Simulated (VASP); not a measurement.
# TlBr (Pm-3m) in VASP: a series of runs, part 2 of 2

VASP 6.6.1.

**4. Phonons, PBE+D3(BJ) (32.13 Å³/atom)**

This run uses another cell than the first one, of 32.13 Å³/atom.

Contents of INCAR:

```
SYSTEM = TlBr
PREC = Accurate
ENCUT = 500
EDIFF = 1E-8
ISMEAR = 0
SIGMA = 0.01
LREAL = .False.
LASPH = .True.
NELM = 120
ALGO = Normal
ISIF = 2
LWAVE = .False.
LCHARG = .True.
GGA = PE
IVDW = 12
IBRION = 6
NFREE = 2
POTIM = 0.015
NSW = 1
GGA_COMPAT = .False.
```

Contents of KPOINTS:

```
Automatic mesh
0
Gamma
  8 8 8
  0 0 0
```

Contents of POSCAR:

```
TlBr
1.0
    4.0055317763      0.0000000000      0.0000000000
    0.0000000000      4.0055317763      0.0000000000
    0.0000000000      0.0000000000      4.0055317763
Tl Br
1 1
Direct
    0.0000000000      0.0000000000      0.0000000000
    0.5000000000      0.5000000000      0.5000000000
```

Potentials or basis: VASP PAW PBE potentials, release 64 (Tl_d, Br).

Command:

```console
> cat potpaw_PBE.64/Tl_d/POTCAR potpaw_PBE.64/Br/POTCAR > POTCAR
> mpirun -np 1 vasp_std > vasp.out
```

OUTCAR:

```text
SYSTEM = TlBr
   PREC = Accurate
   ENCUT = 500
   EDIFF = 1E-8
   ISMEAR = 0
   LREAL = .False.
   LASPH = .True.
   NELM = 120
   ISIF = 2
   GGA = PE
   IVDW = 12
   IBRION = 6
   NFREE = 2
   POTIM = 0.015
   NSW = 1
 IVDW          = 12

 ion  position               nearest neighbor table
   1  0.000  0.000  0.000-
[... 815 lines left out ...]
  --------------------------------------------------------------------------------
  x     0.00000     0.00000     0.00000     0.00000     0.00000     0.00000
  y     0.00000     0.00000     0.00000     0.00000     0.00000     0.00000
  z     0.00000     0.00000     0.00000     0.00000     0.00000     0.00000

 INTERNAL STRAIN TENSOR FOR ION    2 for displacements in x,y,z  (eV/Angst):
          X           Y           Z          XY          YZ          ZX
  --------------------------------------------------------------------------------
  x     0.00000     0.00000     0.00000     0.00000     0.00000     0.00000
  y     0.00000     0.00000     0.00000     0.00000     0.00000     0.00000
  z     0.00000     0.00000     0.00000     0.00000     0.00000     0.00000

 Eigenvectors and eigenvalues of the dynamical matrix
 ----------------------------------------------------

   1 f  =    1.156013 THz     7.263445 2PiTHz   38.560446 cm-1     4.780884 meV
             X         Y         Z           dx          dy          dz
      0.000000  0.000000  0.000000     0.545905    0.000000   -0.000000
      2.002766  2.002766  2.002766    -0.837847    0.000000    0.000000
[... 21 lines left out ...]
   6 f/i=    0.021594 THz     0.135682 2PiTHz    0.720312 cm-1     0.089307 meV
             X         Y         Z           dx          dy          dz
      0.000000  0.000000  0.000000     0.000000    0.000000    0.837847
      2.002766  2.002766  2.002766    -0.000000    0.000000    0.545905

 ELASTIC MODULI CONTR FROM IONIC RELAXATION (kBar)
 Direction    XX          YY          ZZ          XY          YZ          ZX
 --------------------------------------------------------------------------------
 XX           0.0000      0.0000      0.0000      0.0000      0.0000      0.0000
 YY           0.0000      0.0000      0.0000      0.0000      0.0000      0.0000
 ZZ           0.0000      0.0000      0.0000      0.0000      0.0000      0.0000
 XY           0.0000      0.0000      0.0000      0.0000      0.0000      0.0000
 YZ           0.0000      0.0000      0.0000      0.0000      0.0000      0.0000
 ZX           0.0000      0.0000      0.0000      0.0000      0.0000      0.0000
 --------------------------------------------------------------------------------
```

OSZICAR:

```text
N       E                     dE             d eps       ncg     rms          rms(c)
DAV:   1     0.956603124375E+02    0.95660E+02   -0.96890E+03  1020   0.120E+03
[... 47 lines left out ...]
DAV:   4    -0.554028072406E+01    0.19782E-04   -0.18257E-04  2148   0.724E-02    0.156E-02
DAV:   5    -0.554028272117E+01   -0.19971E-05   -0.26323E-05  2232   0.255E-02    0.811E-03
DAV:   6    -0.554028283779E+01   -0.11662E-06   -0.79400E-07  2346   0.701E-03    0.773E-03
DAV:   7    -0.554028247843E+01    0.35936E-06   -0.60303E-06  2250   0.123E-02    0.109E-02
DAV:   8    -0.554028232442E+01    0.15401E-06   -0.74558E-07  2178   0.499E-03    0.541E-03
DAV:   9    -0.554028230497E+01    0.19447E-07   -0.13936E-07  2286   0.198E-03    0.163E-03
DAV:  10    -0.554028230831E+01   -0.33435E-08   -0.14090E-08  1710   0.661E-04
   5 F= -.60803368E+01 E0= -.60803368E+01  d E =-.104503E-16
```

stdout:

```text
POSCAR found type information on POSCAR TlBr
 POSCAR found :  2 types and       2 ions
 scaLAPACK will be used
 LDA part: xc-table for (Slater+PW92), standard interpolation
 POSCAR, INCAR and KPOINTS ok, starting setup
 FFT: planning ... GRIDC
 FFT: planning ... GRID_SOFT
 FFT: planning ... GRID
 WAVECAR not read
 entering main loop
 Found     2 degrees of freedom:
 Finite differences POTIM= 0.01500 DOF=   2
 bond charge predicted
 Finite differences progress:
 bond charge predicted
 Finite differences progress:
 bond charge predicted
 Finite differences progress:
 bond charge predicted
 Finite differences progress:
```

Wall time 3.4 min (1 thread of Intel Xeon 8259CL, shared host); peak memory 0.27 GiB.

What came out:

| Property | Result |
| --- | --- |
| Highest phonon frequency at Γ, LO-TO splitting left out | 39 cm⁻¹ |
| Dispersion energy per atom | -0.270 eV |

Phonon frequencies in cm⁻¹ (negative: imaginary):
```
              q point        frequencies
(0.000, 0.000, 0.000)  -1 -1 -1 39 39 39
```

Caveat: spin-orbit coupling is left out, which moves the levels of the heavy elements.

**5. Elastic constants, PBE+D3(BJ)**

This run uses another cell than the first one, of 25.63 Å³/atom.

Contents of INCAR:

```
SYSTEM = TlBr
ALGO = Normal
EDIFF = 1E-8
ENCUT = 500
GGA = PE
GGA_COMPAT = .False.
IBRION = 6
ISIF = 3
ISMEAR = 0
IVDW = 12
LASPH = .True.
LCHARG = .False.
LREAL = .False.
LWAVE = .False.
NELM = 120
NFREE = 2
NSW = 1
POTIM = 0.015
PREC = Accurate
SIGMA = 0.01
```

Contents of KPOINTS:

```
k-points
0
Gamma
  8 8 8
  0 0 0
```

Contents of POSCAR:

```
TlBr
1.0
    3.7149315711      0.0000000000      0.0000000000
    0.0000000000      3.7149315711      0.0000000000
    0.0000000000      0.0000000000      3.7149315711
Tl Br
1 1
Direct
    0.0000000000      0.0000000000      0.0000000000
    0.5000000000      0.5000000000      0.5000000000
```

Command:

```console
> cat potpaw_PBE.64/Tl_d/POTCAR potpaw_PBE.64/Br/POTCAR > POTCAR
> mpirun -np 1 vasp_std > vasp.out
```

Wall time 14 min (1 thread of Intel Xeon 8259CL, shared host); peak memory 0.35 GiB.

The run converged. Its results:

```
Elastic constants C11, C12, C44                         : 78, 51, 29 GPa
Voigt bulk modulus                                      : 60 GPa
Highest phonon frequency at Γ, LO-TO splitting left out : 88 cm⁻¹
Dispersion energy per atom                              : -0.335 eV
```

Phonon frequencies in cm⁻¹ (negative: imaginary):
| q point | frequencies |
| --- | --- |
| (0.000, 0.000, 0.000) | 0 0 0 88 88 88 |

Elastic tensor in Voigt notation (GPa, in the Cartesian axes of the cell as first typed):
```
78 51 51  0  0  0
51 78 51  0  0  0
51 51 78  0  0  0
 0  0  0 29  0  0
 0  0  0  0 29  0
 0  0  0  0  0 29
```

Clamped-ion elastic tensor (GPa):
```
78 51 51  0  0  0
51 78 51  0  0  0
51 51 78  0  0  0
 0  0  0 29  0  0
 0  0  0  0 29  0
 0  0  0  0  0 29
```

Note on the elastic constants: the cell is under a pressure of 8.0 GPa, the mean of the first three numbers on the first "in kB" line of OUTCAR. By convention, VASP's IBRION = 6 tables give the curvature of the energy in logarithmic strain, while the moduli and stability follow from the slopes of stress against strain. In a stressed cell the two differ by the pressure in the nine constants of the upper-left block (C11, C12, …, C33). So 8.0 GPa was added to those nine, and the others, such as C44, are unchanged. That makes C11 78 GPa in place of 70, and the Voigt bulk modulus 60 GPa in place of 52.

Caveat: the cell is under stress, which shifts elastic constants; spin-orbit coupling is left out, which moves the levels of the heavy elements.
